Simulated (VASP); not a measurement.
# CrO2 (P4_2/mnm) in VASP: single point with PBE+U

Aim: the single point of CrO2 with PBE+U.

Program: VASP 6.6.1. These are calculated values, not measurements. Logs are shortened: lines on timing, memory, paths and dates and some standing lists are left out, and cuts for length are marked.

## (1) The cell of the first run

It takes space group P4_2/mnm (No. 136, tetragonal). The conventional cell has a = 4.421 Å, b = 4.421 Å, c = 2.916 Å, α = 90.00°, β = 90.00°, γ = 90.00°. Cr (site symmetry mmm) has 6 O at 1.89 to 1.91 Å within 2.5 Å. O (site symmetry m2m) has 3 Cr at 1.89 to 1.91 Å and 1 O at 2.47 Å within 2.5 Å.

## (2) Single point, PBE+U, collinear spin, ferromagnetic start

The input, INCAR:

```
  PREC = Accurate
  ENCUT = 600
  EDIFF = 1E-6
  ISMEAR = -1
  SIGMA = 0.05
  LREAL = False
  LASPH = True
  NELM = 200
  ALGO = Normal
  ISIF = 2
  LWAVE = False
  LCHARG = False
  ISPIN = 2
  MAGMOM = 2 2 0 0 0 0
  LORBIT = 11
  LMAXMIX = 4
  LDAU = True
  LDAUTYPE = 2
  LDAUL = 2 -1
  LDAUU = 4 0
  LDAUJ = 0 0
  LDAUPRINT = 1
  GGA = PE
  NBANDS = 37
  GGA_COMPAT = False
```

The input, KPOINTS:

```
regular mesh
0
Gamma
  3 3 4
```

The input, POSCAR:

```
CrO2
1.0
    4.4210000000      0.0000000000      0.0000000000
    0.0000000000      4.4210000000      0.0000000000
    0.0000000000      0.0000000000      2.9160000000
Cr O
2 4
Direct
    0.0000000000      0.0000000000      0.0000000000
    0.5000000000      0.5000000000      0.5000000000
    0.3024000000      0.3024000000      0.0000000000
   -0.3024000000     -0.3024000000      0.0000000000
    0.8024000000      0.1976000000      0.5000000000
    0.1976000000      0.8024000000      0.5000000000
```

Potentials or basis: VASP PAW PBE potentials, release 64 (Cr_pv, O).

Started as:

```
$ cat potpaw_PBE.64/Cr_pv/POTCAR potpaw_PBE.64/O/POTCAR > POTCAR
$ mpirun -np 1 vasp_std > vasp.out
```

OUTCAR:

```text
PREC = Accurate
   ENCUT = 600
   EDIFF = 1E-6
   ISMEAR = -1
   LREAL = False
   LASPH = True
   NELM = 200
   ISIF = 2
   ISPIN = 2
   LORBIT = 11
   GGA = PE

 ion  position               nearest neighbor table
   1  0.000  0.000  0.000-   3 1.89   4 1.89   5 1.91   6 1.91   5 1.91   6 1.91
   2  0.500  0.500  0.500-   5 1.89   6 1.89   3 1.91   4 1.91   3 1.91   4 1.91
   3  0.302  0.302  0.000-   1 1.89   2 1.91   2 1.91
   4  0.698  0.698  0.000-   1 1.89   2 1.91   2 1.91
   5  0.802  0.198  0.500-   2 1.89   1 1.91   1 1.91
   6  0.198  0.802  0.500-   2 1.89   1 1.91   1 1.91

  LATTYP: Found a simple tetragonal cell.
 ALAT       =     4.4210000000
 C/A-ratio  =     0.6595792807

  Lattice vectors:

 A1 = (   4.4210000000,   0.0000000000,   0.0000000000)
 A2 = (   0.0000000000,   4.4210000000,   0.0000000000)
 A3 = (   0.0000000000,   0.0000000000,   2.9160000000)

Analysis of symmetry for initial positions (statically):
=====================================================================
 Subroutine PRICEL returns:
 Original cell was already a primitive cell.

 Routine SETGRP: Setting up the symmetry group for a
 simple tetragonal supercell.

 Subroutine GETGRP returns: Found 16 space group operations
 (whereof  8 operations were pure point group operations)
 out of a pool of 16 trial point group operations.

The static configuration has the point symmetry D_2h.
 The point group associated with its full space group is D_4h.

Analysis of symmetry for dynamics (positions and initial velocities):
=====================================================================
 Subroutine PRICEL returns:
 Original cell was already a primitive cell.

 Routine SETGRP: Setting up the symmetry group for a
 simple tetragonal supercell.

 Subroutine GETGRP returns: Found 16 space group operations
 (whereof  8 operations were pure point group operations)
 out of a pool of 16 trial point group operations.

The dynamic configuration has the point symmetry D_2h.
 The point group associated with its full space group is D_4h.

Analysis of structural, dynamic, and magnetic symmetry:
=====================================================================
 Subroutine PRICEL returns:
 Original cell was already a primitive cell.

 Routine SETGRP: Setting up the symmetry group for a
 simple tetragonal supercell.

 Subroutine GETGRP returns: Found 16 space group operations
 (whereof  8 operations were pure point group operations)
 out of a pool of 16 trial point group operations.

The overall configuration has the point symmetry D_2h.
 The point group associated with its full space group is D_4h.

 Subroutine INISYM returns: Found 16 space group operations
 (whereof  8 operations are pure point group operations),
 and found     1 'primitive' translations

----------------------------------------------------------------------------------------

                                     Primitive cell

  volume of cell :      56.9939

  direct lattice vectors                    reciprocal lattice vectors
     4.421000000  0.000000000  0.000000000     0.226193169  0.000000000  0.000000000
     0.000000000  4.421000000  0.000000000     0.000000000  0.226193169  0.000000000
[... 145 lines left out ...]
  o =  0.3040  v =  0.0000  0.0000  0.0000  0.0000  0.0000 -0.8365  0.0000  0.5480  0.0000  0.0000      0.0000  0.0000  0.0000  0.0000  0.0000  0.0000  0.0000  0.0000  0.0000  0.0000
  o =  0.3957  v = -0.0000  0.7071  0.0000 -0.7071 -0.0000  0.0000  0.0000  0.0000  0.0000  0.0000      0.0000  0.0000  0.0000  0.0000  0.0000  0.0000  0.0000  0.0000  0.0000  0.0000
  o =  0.4319  v =  0.8201  0.0000 -0.5722 -0.0000  0.0000  0.0000  0.0000  0.0000  0.0000  0.0000      0.0000  0.0000  0.0000  0.0000  0.0000  0.0000  0.0000  0.0000  0.0000  0.0000
  o =  0.4893  v = -0.0000  0.0000  0.0000 -0.0000  1.0000  0.0000  0.0000  0.0000  0.0000  0.0000      0.0000  0.0000  0.0000  0.0000  0.0000  0.0000  0.0000  0.0000  0.0000  0.0000
  o =  0.8934  v = -0.0000  0.7071 -0.0000  0.7071  0.0000  0.0000  0.0000  0.0000  0.0000  0.0000      0.0000  0.0000  0.0000  0.0000  0.0000  0.0000  0.0000  0.0000  0.0000  0.0000
  o =  0.9541  v = -0.5722 -0.0000 -0.8201 -0.0000 -0.0000  0.0000  0.0000  0.0000  0.0000  0.0000      0.0000  0.0000  0.0000  0.0000  0.0000  0.0000  0.0000  0.0000  0.0000  0.0000

atom =   2  type =  1  l = 2

 onsite density matrix

spin component  1

  0.6029  0.0000 -0.2451  0.0000 -0.0000
  0.0000  0.6446  0.0000 -0.2489  0.0000
 -0.2451  0.0000  0.7831  0.0000 -0.0000
  0.0000 -0.2489  0.0000  0.6446  0.0000
 -0.0000  0.0000 -0.0000  0.0000  0.4893

spin component  2

  0.2308  0.0000  0.1116  0.0000 -0.0000
  0.0000  0.1908  0.0000  0.1098  0.0000
  0.1116  0.0000  0.1336  0.0000 -0.0000
  0.0000  0.1098  0.0000  0.1908  0.0000
 -0.0000  0.0000 -0.0000  0.0000  0.0967

 occupancies and eigenvectors

  o =  0.0605  v =  0.0000  0.0000  0.0000  0.0000  0.0000 -0.5480  0.0000  0.8365 -0.0000  0.0000      0.0000  0.0000  0.0000  0.0000  0.0000  0.0000  0.0000  0.0000  0.0000  0.0000
  o =  0.0810  v =  0.0000  0.0000  0.0000  0.0000  0.0000  0.0000  0.7071 -0.0000 -0.7071 -0.0000      0.0000  0.0000  0.0000  0.0000  0.0000  0.0000  0.0000  0.0000  0.0000  0.0000
  o =  0.0967  v =  0.0000  0.0000  0.0000  0.0000  0.0000  0.0000  0.0000 -0.0000 -0.0000  1.0000      0.0000  0.0000  0.0000  0.0000  0.0000  0.0000  0.0000  0.0000  0.0000  0.0000
  o =  0.3005  v =  0.0000  0.0000  0.0000  0.0000  0.0000 -0.0000 -0.7071 -0.0000 -0.7071 -0.0000      0.0000  0.0000  0.0000  0.0000  0.0000  0.0000  0.0000  0.0000  0.0000  0.0000
  o =  0.3040  v =  0.0000  0.0000  0.0000  0.0000  0.0000 -0.8365  0.0000 -0.5480  0.0000  0.0000      0.0000  0.0000  0.0000  0.0000  0.0000  0.0000  0.0000  0.0000  0.0000  0.0000
  o =  0.3957  v = -0.0000 -0.7071 -0.0000 -0.7071 -0.0000  0.0000  0.0000  0.0000  0.0000  0.0000      0.0000  0.0000  0.0000  0.0000  0.0000  0.0000  0.0000  0.0000  0.0000  0.0000
  o =  0.4319  v =  0.8201 -0.0000  0.5722 -0.0000  0.0000  0.0000  0.0000  0.0000  0.0000  0.0000      0.0000  0.0000  0.0000  0.0000  0.0000  0.0000  0.0000  0.0000  0.0000  0.0000
  o =  0.4893  v = -0.0000 -0.0000 -0.0000 -0.0000  1.0000  0.0000  0.0000  0.0000  0.0000  0.0000      0.0000  0.0000  0.0000  0.0000  0.0000  0.0000  0.0000  0.0000  0.0000  0.0000
  o =  0.8934  v = -0.0000 -0.7071  0.0000  0.7071  0.0000  0.0000  0.0000  0.0000  0.0000  0.0000      0.0000  0.0000  0.0000  0.0000  0.0000  0.0000  0.0000  0.0000  0.0000  0.0000
  o =  0.9541  v = -0.5722  0.0000  0.8201 -0.0000 -0.0000  0.0000  0.0000  0.0000  0.0000  0.0000      0.0000  0.0000  0.0000  0.0000  0.0000  0.0000  0.0000  0.0000  0.0000  0.0000

 number of electron      48.0000012 magnetization       3.9998528

 Free energy of the ion-electron system (eV)
  ---------------------------------------------------
  ext. energy  EPLUGINS =         0.00000000
  ---------------------------------------------------
  free energy    TOTEN  =       -43.79423343 eV

  energy without entropy =      -43.78788924  energy(sigma->0) =      -43.79106133

 E-fermi :   5.3554     XC(G=0): -11.9000

 val. band max:        5.2806568639   @ k =   0.0000   0.0000   0.2500
 cond. band min:       5.3575692910   @ k =   0.0000   0.0000   0.0000
 fundamental gap:      0.0769124270
 Fermi energy:         5.3553574990

 spin component 1

 k-point     1 :       0.0000    0.0000    0.0000
  band No.  band energies     occupation
      1     -39.5341      1.00000
      2     -39.5341      1.00000
      3     -39.4748      1.00000
      4     -39.4748      1.00000
      5     -39.2303      1.00000
      6     -39.2163      1.00000
[... 340 lines left out ...]
     35      17.1412      0.00000
     36      17.9036      0.00000
 Fermi energy:         5.3553574990

 spin component 2

 k-point     1 :       0.0000    0.0000    0.0000
  band No.  band energies     occupation
      1     -37.2354      1.00000
      2     -37.2354      1.00000
      3     -37.0692      1.00000
      4     -37.0692      1.00000
      5     -36.5388      1.00000
      6     -36.5217      1.00000
[... 340 lines left out ...]
     35      17.2982      0.00000
     36      18.0011      0.00000
 [bands above 36 left out]

------------------------ aborting loop because EDIFF is reached ----------------------------------------

  FORCE on cell =-STRESS in cart. coord.  units (eV):
  Direction    XX          YY          ZZ          XY          YZ          ZX
  --------------------------------------------------------------------------------------
  -------------------------------------------------------------------------------------
  Total        3.6830356      3.6830356      5.5815485      0.0000000      0.0000000      0.0000000
  in kB      103.5351808    103.5351808    156.9049818      0.0000000      0.0000000      0.0000000
  external PRESSURE =     121.3251144 kB  Pullay stress =       0.0000000 kB

 VOLUME and BASIS-vectors are now :
 -----------------------------------------------------------------------------
  energy-cutoff  :      600.00
  volume of cell :       56.99
      direct lattice vectors                 reciprocal lattice vectors
     4.421000000  0.000000000  0.000000000     0.226193169  0.000000000  0.000000000
     0.000000000  4.421000000  0.000000000     0.000000000  0.226193169  0.000000000
     0.000000000  0.000000000  2.916000000     0.000000000  0.000000000  0.342935528

 POSITION                                       TOTAL-FORCE (eV/Angst)
 -----------------------------------------------------------------------------------
      0.00000      0.00000      0.00000         0.000000      0.000000      0.000000
      2.21050      2.21050      1.45800         0.000000      0.000000      0.000000
      1.33691      1.33691      0.00000        -0.224757     -0.224757      0.000000
      3.08409      3.08409      0.00000         0.224757      0.224757      0.000000
      3.54741      0.87359      1.45800        -0.224757      0.224757      0.000000
      0.87359      3.54741      1.45800         0.224757     -0.224757      0.000000
 -----------------------------------------------------------------------------------
    total drift:                               -0.000000      0.000000      0.000000

  FREE ENERGIE OF THE ION-ELECTRON SYSTEM (eV)
  ---------------------------------------------------
  free  energy   TOTEN  =       -43.7942334320 eV

  energy  without entropy=      -43.7878892353  energy(sigma->0) =      -43.79106133

 total charge

# of ion       s       p       d       tot
------------------------------------------
    1        0.377   6.477   3.971  10.824
    2        0.377   6.477   3.971  10.824
    3        1.568   3.485   0.000   5.053
    4        1.568   3.485   0.000   5.053
    5        1.568   3.485   0.000   5.053
    6        1.568   3.485   0.000   5.053
--------------------------------------------------
tot          7.025  26.896   7.941  41.862

 magnetization (x)

# of ion       s       p       d       tot
------------------------------------------
    1        0.027   0.035   2.318   2.381
    2        0.027   0.035   2.318   2.381
    3       -0.006  -0.180   0.000  -0.186
    4       -0.006  -0.180   0.000  -0.186
    5       -0.006  -0.180   0.000  -0.186
    6       -0.006  -0.180   0.000  -0.186
--------------------------------------------------
tot          0.031  -0.651   4.636   4.016
```

It took 85 s on 1 thread of Intel Xeon (Emerald Rapids), shared host; peak memory 0.21 GiB.

Results:

```yaml
Free_energy: -43.7942 eV
Pressure: 12.1 GPa
Largest_force: 0.318 eV/Å
Band_gap_on_the_k_mesh: zero (filled and empty bands overlap)
Net_moment: 4.00 μB per cell
Site_moments: Cr +2.38; O -0.19 μB
Valence_electrons_inside_the_program's_atomic_spheres: Cr 10.82; O 5.05
```

Forces on the atoms (eV/Å):
```
Cr   0.000  0.000  0.000
Cr   0.000  0.000  0.000
O   -0.225 -0.225  0.000
O    0.225  0.225  0.000
O   -0.225  0.225  0.000
O    0.225 -0.225  0.000
```

Eigenvalues of the final occupation matrices:
```csv
site,spin,trace,eigenvalues
site 1 d,1,3.16,0.40 0.43 0.49 0.89 0.95
site 1 d,2,0.84,0.06 0.08 0.10 0.30 0.30
site 2 d,1,3.16,0.40 0.43 0.49 0.89 0.95
site 2 d,2,0.84,0.06 0.08 0.10 0.30 0.30
```

Caveat: the k points lie up to 0.54 Å⁻¹ apart; the run started ferromagnetic, and an antiferromagnetic order may lie lower in energy. The state reached can hang on the start; a lower one may exist.

The gap in the log of VASP goes by the Fermi energy; the results here count the filled bands.